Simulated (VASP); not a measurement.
# MgZn3O4 (Cm) in VASP: single point with LDA

Aim: the single point of MgZn3O4 with LDA.

All numbers are computed with VASP 6.6.1; they aren't measurements. Logs are shortened: lines on timing, memory, paths and dates and some standing lists are left out, and cuts for length are marked.

## 1. The cell of the first run

It takes space group Cm (No. 8, monoclinic). Conventional cell: a = 11.795 Å, b = 3.257 Å, c = 5.642 Å, α = 90.00°, β = 118.58°, γ = 90.00°. Mg (site symmetry m) has 4 O at 1.98 Å within 2.6 Å. Within 2.6 Å of Zn (site symmetry m) lie 4 O at 1.98 Å. Within 2.6 Å of Zn (site symmetry m) lie 4 O at 1.98 Å. Within 2.6 Å of Zn (site symmetry m) lie 4 O at 1.98 Å. Within 2.6 Å of O (site symmetry m) lie 3 Zn at 1.98 Å and 1 Mg at 1.98 Å. Within 2.6 Å of O (site symmetry m) lie 4 Zn at 1.98 Å. Within 2.6 Å of O (site symmetry m) lie 2 Mg at 1.98 Å and 2 Zn at 1.98 Å. Within 2.6 Å of O (site symmetry m) lie 3 Zn at 1.98 Å and 1 Mg at 1.98 Å.

## 2. Single point, LDA

File INCAR:

```
SYSTEM = MgZn3O4
  PREC = Accurate
  ENCUT = 600
  EDIFF = 1E-6
  ISMEAR = 0
  SIGMA = 0.1
  LREAL = .False.
  LASPH = .True.
  NELM = 120
  ALGO = Normal
  ISIF = 2
  LWAVE = .False.
  LCHARG = .False.
  NBANDS = 41
  GGA_COMPAT = .False.
```

File KPOINTS:

```
regular mesh
0
Gamma
  6 6 6
  0 0 0
```

File POSCAR:

```
MgZn3O4
1.0
   -3.2575000000      0.0000000000      0.0000000000
    0.0000000000      5.6421555057      0.0000000000
    1.6287500000     -2.8210777528     -5.1787500000
Mg Zn O
1 3 4
Direct
    0.0000000000      0.3333333300      0.0000000000
    0.5000000000      0.8333333300      0.0000000000
    0.7500000000      0.4166666700      0.5000000000
    0.2500000000      0.9166666700      0.5000000000
    0.8090000000      0.1423333300      0.6180000000
    0.3090000000      0.6423333300      0.6180000000
    0.5590000000      0.2256666700      0.1180000000
    0.0590000000      0.7256666700      0.1180000000
```

Potentials or basis: VASP PAW LDA potentials, release 64 (Mg, Zn, O).

Launch:

```sh
> cat potpaw_LDA.64/Mg/POTCAR potpaw_LDA.64/Zn/POTCAR potpaw_LDA.64/O/POTCAR > POTCAR
> mpirun -np 1 vasp_std > vasp.out
```

OUTCAR:

```text
SYSTEM = MgZn3O4
   PREC = Accurate
   ENCUT = 600
   EDIFF = 1E-6
   ISMEAR = 0
   LREAL = .False.
   LASPH = .True.
   NELM = 120
   ISIF = 2

 ion  position               nearest neighbor table
   1  0.000  0.333  0.000-   7 1.98   7 1.98   8 1.98   5 1.98   3 3.20   3 3.20   4 3.20   4 3.20
                             3 3.20   4 3.20   2 3.26   2 3.26   2 3.26   2 3.26
   2  0.500  0.833  0.000-   8 1.98   8 1.98   7 1.98   6 1.98   1 3.26   1 3.26   1 3.26   1 3.26

   3  0.750  0.417  0.500-   6 1.98   6 1.98   5 1.98   7 1.98   1 3.20   1 3.20   1 3.20
   4  0.250  0.917  0.500-   5 1.98   5 1.98   6 1.98   8 1.98   1 3.20   1 3.20   1 3.20
   5  0.809  0.142  0.618-   4 1.98   4 1.98   3 1.98   1 1.98
   6  0.309  0.642  0.618-   3 1.98   3 1.98   4 1.98   2 1.98
   7  0.559  0.226  0.118-   1 1.98   1 1.98   2 1.98   3 1.98
   8  0.059  0.726  0.118-   2 1.98   2 1.98   1 1.98   4 1.98

  LATTYP: Found a body centered orthorhombic cell.
 ALAT       =     3.2575000000
 B/A-ratio  =     1.7320508076
 C/A-ratio  =     3.1795855718

  Lattice vectors:

 A1 = (  -1.6287500000,   2.8210777528,   5.1787500000)
 A2 = (   1.6287500000,  -2.8210777529,   5.1787500000)
 A3 = (   1.6287500000,   2.8210777529,  -5.1787500000)

Analysis of symmetry for initial positions (statically):
=====================================================================
 Subroutine PRICEL returns:
 Original cell was already a primitive cell.

 Routine SETGRP: Setting up the symmetry group for a
 body centered orthorhombic supercell.

 Subroutine GETGRP returns: Found  2 space group operations
 (whereof  2 operations were pure point group operations)
 out of a pool of  8 trial point group operations.

The static configuration has the point symmetry C_1h.

Analysis of symmetry for dynamics (positions and initial velocities):
=====================================================================
 Subroutine PRICEL returns:
 Original cell was already a primitive cell.

 Routine SETGRP: Setting up the symmetry group for a
 body centered orthorhombic supercell.

 Subroutine GETGRP returns: Found  2 space group operations
 (whereof  2 operations were pure point group operations)
 out of a pool of  8 trial point group operations.

The dynamic configuration has the point symmetry C_1h.

 Subroutine INISYM returns: Found  2 space group operations
 (whereof  2 operations are pure point group operations),
 and found     1 'primitive' translations

----------------------------------------------------------------------------------------

                                     Primitive cell

  volume of cell :      95.1819

  direct lattice vectors                    reciprocal lattice vectors
    -3.257500000  0.000000000  0.000000000    -0.306983883  0.000000000 -0.096548395
     0.000000000  5.642155506  0.000000000     0.000000000  0.177237228 -0.096548395
     1.628750000 -2.821077753 -5.178750000     0.000000000  0.000000000 -0.193096790

  length of vectors
     3.257500000  5.642155506  6.118068144     0.321808479  0.201828213  0.193096790

  position of ions in fractional coordinates (direct lattice)
     0.000000000  0.333333330  0.000000000
     0.500000000  0.833333330  0.000000000
     0.750000000  0.416666670  0.500000000
     0.250000000  0.916666670  0.500000000
     0.809000000  0.142333330  0.618000000
     0.309000000  0.642333330  0.618000000
     0.559000000  0.225666670  0.118000000
     0.059000000  0.725666670  0.118000000

  ion indices of the primitive-cell ions
   primitive index   ion index
                 1           1
                 2           2
                 3           3
                 4           4
                 5           5
                 6           6
                 7           7
                 8           8

----------------------------------------------------------------------------------------

 KPOINTS: regular mesh

Automatic generation of k-mesh.
 Grid dimensions read from file:
 generate k-points for:    6    6    6

 Generating k-lattice:

  Cartesian coordinates                     Fractional coordinates (reciprocal lattice)
    -0.051163981  0.000000000 -0.016091399     0.166666667  0.000000000  0.000000000
     0.000000000  0.029539538 -0.016091399     0.000000000  0.166666667  0.000000000
     0.000000000  0.000000000 -0.032182798     0.000000000  0.000000000  0.166666667

  Length of vectors
     0.053634747  0.033638035  0.032182798

  Shift w.r.t. Gamma in fractional coordinates (k-lattice)
     0.000000000  0.000000000  0.000000000

 Subroutine IBZKPT returns following result:
 ===========================================

 Found     68 irreducible k-points:

 Following reciprocal coordinates:
            Coordinates               Weight
  0.000000  0.000000  0.000000      1.000000
  0.166667  0.000000  0.000000      4.000000
  0.333333  0.000000 -0.000000      4.000000
  0.500000  0.000000 -0.000000      2.000000
  0.000000  0.166667  0.000000      2.000000
  0.000000  0.166667 -0.166667      2.000000
[... 16 lines left out ...]
  0.500000  0.333333 -0.333333      4.000000
 -0.333333  0.333333  0.000000      4.000000
 [... further k-points ...]
   k-points           NKPTS =     68   k-points in BZ     NKDIM =     68   number of bands    NBANDS=     41
   number of dos      NEDOS =    301   number of ions     NIONS =      8
   total plane-waves  NPLWV =  67200
   dimension x,y,z NGX =    28 NGY =   48 NGZ =   50
   dimension x,y,z NGXF=    56 NGYF=   96 NGZF=  100
   ions per type =               1   3   4
   NGX,Y,Z   is equivalent  to a cutoff of  14.29, 14.14, 13.59 a.u.
   NGXF,Y,Z  is equivalent  to a cutoff of  28.58, 28.29, 27.17 a.u.
 SYSTEM =  MgZn3O4
   PREC   = accura    normal or accurate (medium, high low for compatibility)
   ISTART =      0    job   : 0-new  1-cont  2-samecut
   ICHARG =      2    charge: 1-file 2-atom 10-const
   ISPIN  =      1    spin polarized calculation?
   LNONCOLLINEAR =      F non collinear calculations
   LSORBIT =      F    spin-orbit coupling
   LASPH  =      T    aspherical Exc in radial PAW
   ENCUT  =  600.0 eV  44.10 Ry    6.64 a.u.   6.51 11.27 12.22*2*pi/ulx,y,z
   NELM   =    120;   NELMIN=  2; NELMDL= -5     # of ELM steps
   EDIFF  = 0.1E-05   stopping-criterion for ELM
   LREAL  =      F    real-space projection
   EDIFFG = 0.1E-04   stopping-criterion for IOM
   NSW    =      0    number of steps for IOM
   IBRION =     -1    ionic relax: 0-MD 1-quasi-New 2-CG
   NFREE  =      0    steps in history (QN), initial steepest desc. (CG)
   ISIF   =      2    stress and relaxation
   ISYM   =      2    0-nonsym 1-usesym 2-fastsym
   POTIM  = 0.5000    time-step for ionic-motion
   TEBEG  =    0.0;   TEEND  =   0.0 temperature during run
   PSTRESS=    0.0 pullay stress
   NELECT =      62.0000    total number of electrons
   NUPDOWN=      -1.0000    fix difference up-down
   EMIN   =  10.00;   EMAX   =-10.00  energy-range for DOS
   EFERMI =   0.00;   METHOD = LEGACY
   ISMEAR =     0;   SIGMA  =   0.10  broadening in eV -4-tet -1-fermi 0-gaus
   EFERMI_NEDOS =   21; number of points for ismear=-14 and -15
   IALGO  =     38    algorithm
   IMIX   =      4    mixing-type and parameters
     AMIX     =   0.40;   BMIX     =  1.00
     AMIX_MAG =   1.60;   BMIX_MAG =  1.00
  volume/ion in A,a.u.               =      11.90        80.29
  Fermi-wavevector in a.u.,A,eV,Ry     =   1.419125  2.681757 27.400979  2.013915
  Thomas-Fermi vector in A             =   2.540178
   LORBIT       =      0    0 simple, 1 ext, 2 COOP (PROOUT), +10 PAW based schemes
   GGA     = CA    functional components
   LHFCALC =     F    Hartree Fock is set to
   AEXX    =    0.0000 exact exchange contribution
   IVDW    =     0    specifies the selected vdW correction
   LEPSILON=     F    determine dielectric tensor
   LRPA    =     F    only Hartree local field effects (RPA)
 non-spin polarized calculation
 Gauss-broadening in eV      SIGMA  =   0.10
  energy-cutoff  :      600.00
  volume of cell :       95.18
 maximum number of plane-waves:      3218
 NGX is ok and might be reduce to    28

 number of electron      62.0000021 magnetization

 Free energy of the ion-electron system (eV)
  ---------------------------------------------------
  ext. energy  EPLUGINS =         0.00000000
  ---------------------------------------------------
  free energy    TOTEN  =       -44.95336910 eV

  energy without entropy =      -44.95336910  energy(sigma->0) =      -44.95336910

 E-fermi :   1.3957     XC(G=0): -11.1532

 val. band max:        0.9083621399   @ k =   0.0000   0.0000   0.0000
 cond. band min:       2.1821432732   @ k =   0.0000   0.0000   0.0000
 fundamental gap:      1.2737811333
 Fermi energy:         1.3957496902

 k-point     1 :       0.0000    0.0000    0.0000
  band No.  band energies     occupation
      1     -16.5253      2.00000
      2     -15.7987      2.00000
      3     -15.6783      2.00000
      4     -15.4708      2.00000
      5      -4.9606      2.00000
      6      -4.7400      2.00000
[... 33 lines left out ...]
     40      12.7262      0.00000
     41      13.7579      0.00000

 k-point     2 :       0.1667    0.0000    0.0000
  band No.  band energies     occupation
      1     -16.4018      2.00000
      2     -15.7686      2.00000
      3     -15.6460      2.00000
      4     -15.4431      2.00000
      5      -4.7851      2.00000
      6      -4.6631      2.00000
[... 33 lines left out ...]
     40      11.5426      0.00000
     41      12.4750      0.00000

 k-point     3 :       0.3333    0.0000   -0.0000
  band No.  band energies     occupation
      1     -16.1115      2.00000
      2     -15.7112      2.00000
      3     -15.5923      2.00000
      4     -15.4048      2.00000
      5      -4.7531      2.00000
      6      -4.5942      2.00000
[... 875 lines left out ...]
      2     -15.6954      2.00000
      3     -15.5889      2.00000
      4     -15.3949      2.00000
      5      -4.8982      2.00000
      6      -4.7584      2.00000
[... 33 lines left out ...]
     40      11.5213      0.00000
     41      11.9042      0.00000

 k-point    24 :      -0.3333    0.3333    0.0000
  band No.  band energies     occupation
      1     -16.0620      2.00000
      2     -15.7466      2.00000
      3     -15.5949      2.00000
      4     -15.4150      2.00000
      5      -4.8323      2.00000
      6      -4.7715      2.00000
[... 33 lines left out ...]
     40      11.2355      0.00000
     41      11.6511      0.00000

 [... further k-points ...]

------------------------ aborting loop because EDIFF is reached ----------------------------------------

  FORCE on cell =-STRESS in cart. coord.  units (eV):
  Direction    XX          YY          ZZ          XY          YZ          ZX
  --------------------------------------------------------------------------------------
  -------------------------------------------------------------------------------------
  Total       -3.8492130     -4.1081237     -3.0922200      0.0000000     -0.0049287      0.0000000
  in kB      -64.7930021    -69.1511919    -52.0506972      0.0000000     -0.0829640      0.0000000
  external PRESSURE =     -61.9982971 kB  Pullay stress =       0.0000000 kB

 VOLUME and BASIS-vectors are now :
 -----------------------------------------------------------------------------
  energy-cutoff  :      600.00
  volume of cell :       95.18
      direct lattice vectors                 reciprocal lattice vectors
    -3.257500000  0.000000000  0.000000000    -0.306983883  0.000000000 -0.096548395
     0.000000000  5.642155506  0.000000000     0.000000000  0.177237228 -0.096548395
     1.628750000 -2.821077753 -5.178750000     0.000000000  0.000000000 -0.193096790

 POSITION                                       TOTAL-FORCE (eV/Angst)
 -----------------------------------------------------------------------------------
      0.00000      1.88072      0.00000        -0.000000     -0.143154     -0.112926
     -1.62875      4.70180      0.00000         0.000000      0.119305     -0.191728
     -1.62875      0.94036     -2.58937         0.000000     -0.121043      0.111404
      0.00000      3.76144     -2.58937         0.000000      0.121932      0.067276
     -1.62875     -0.94036     -3.20047         0.000000      0.007467     -0.070528
      0.00000      1.88072     -3.20047         0.000000     -0.002048      0.045910
     -1.62875      0.94036     -0.61109         0.000000      0.067112      0.081110
      0.00000      3.76144     -0.61109        -0.000000     -0.049571      0.069482
 -----------------------------------------------------------------------------------
    total drift:                               -0.000070      0.000675      0.000396

  FREE ENERGIE OF THE ION-ELECTRON SYSTEM (eV)
  ---------------------------------------------------
  free  energy   TOTEN  =       -44.9533691030 eV

  energy  without entropy=      -44.9533691030  energy(sigma->0) =      -44.95336910
```

Wall time 10 min (1 thread of Oxide Virtual Turin-like, shared host); peak memory 0.36 GiB.

Results:

- Free energy: -44.9534 eV
- Pressure: -6.2 GPa
- Largest force: 0.226 eV/Å
- Band gap on the k mesh: 1.27 eV

Forces in eV/Å, atoms in the order of the input:
```
Mg   0.000 -0.143 -0.113
Zn   0.000  0.119 -0.192
Zn   0.000 -0.121  0.111
Zn   0.000  0.122  0.067
O    0.000  0.007 -0.071
O    0.000 -0.002  0.046
O    0.000  0.067  0.081
O    0.000 -0.050  0.069
```

Caveat: the cell stands under tension.
